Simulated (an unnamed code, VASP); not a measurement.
Two plane-wave programs on HgTe

File POSCAR:

```
HgTe
1.0
    0.0000000000      3.2010602164      3.2010602164
    3.2010602164      0.0000000000      3.2010602164
    3.2010602164      3.2010602164      0.0000000000
Hg Te
1 1
Direct
    0.0000000000      0.0000000000      0.0000000000
    0.5000000000      0.5000000000      0.5000000000
```

File INCAR.step1:

```
SYSTEM = HgTe
PREC = Accurate ; ENCUT = 520
EDIFF = 1E-5 ; ISMEAR = -1
SIGMA = 0.05 ; LREAL = .FALSE.
LASPH = .TRUE. ; NELM = 100
ALGO = Normal ; ISIF = 2
LWAVE = .TRUE. ; LCHARG = .FALSE.
GGA = PE ; NBANDS = 16
```

INCAR.step2

```
SYSTEM = HgTe
PREC = Accurate ; ENCUT = 520
EDIFF = 1E-6 ; ISMEAR = -1
SIGMA = 0.05 ; LREAL = .FALSE.
LASPH = .TRUE. ; NELM = 100
ALGO = Normal ; ISIF = 2
LWAVE = .FALSE. ; LCHARG = .FALSE.
GGA = PE ; LHFCALC = .TRUE.
HFSCREEN = 0.2079 ; PRECFOCK = Normal
ISTART = 1 ; NBANDS = 16
```

File KPOINTS:

```
regular mesh
0
G
  4 4 4
  0 0 0
```

File input:

```
crystal:
  lattice:
    - [0.0, 3.2010602164, 3.2010602164]
    - [3.2010602164, 0.0, 3.2010602164]
    - [3.2010602164, 3.2010602164, 0.0]
  atoms:
    - { symbol: Hg, position: [0.0, 0.0, 0.0] }
    - { symbol: Te, position: [0.5, 0.5, 0.5] }
hamiltonian:
  xc: hse06
  pseudopotentials: { kind: paw }
kpoints:
  mp_grid: { grid: [4, 4, 4] }
scf:
  occupations: { method: fermi_dirac, width: 0.05 }
output:
  forces: true
  stress: true
  eigenvalues: true
```

Alike in both runs: task single point; functional HSE06; k mesh 4 × 4 × 4; occupations fermi-dirac, width 0.05 eV; no spin polarisation.

```csv
,VASP,unnamed code
version,VASP 6.6.1,unnamed code
potentials or method,"VASP PAW PBE potentials, release 64 (Hg, Te)",unnamed-code PAW
plane-wave cutoff (eV),520,420
valence electrons in the cell,18,36
```

The unnamed code gave:

| Quantity | Value |
| --- | --- |
| gap on the k mesh at the Fermi level (eV) | none |
| pressure (GPa) | -4.8 |

**Question.** What did VASP give for the same quantities?

**Answer.** gap on the k mesh at the Fermi level (eV): none; pressure (GPa): -4.9.

A gap of «none» marks a metal or a gap that the smearing closes. VASP's potentials hold 18 valence electrons a cell and the unnamed code's 36, so a difference there can come from the potentials and not from the codes.

The k mesh is coarse, so the values compare programs but aren't converged. Neither program's run includes spin-orbit coupling.

Run times:

- unnamed code: 8.5 s of wall time on 1 NVIDIA H100 GPU, with 2 threads of an AMD EPYC 7R13 (Zen 3).

Each run was timed once on a shared host, so it is rough. A run may also have computed things that aren't shown. The unnamed code was a development build.
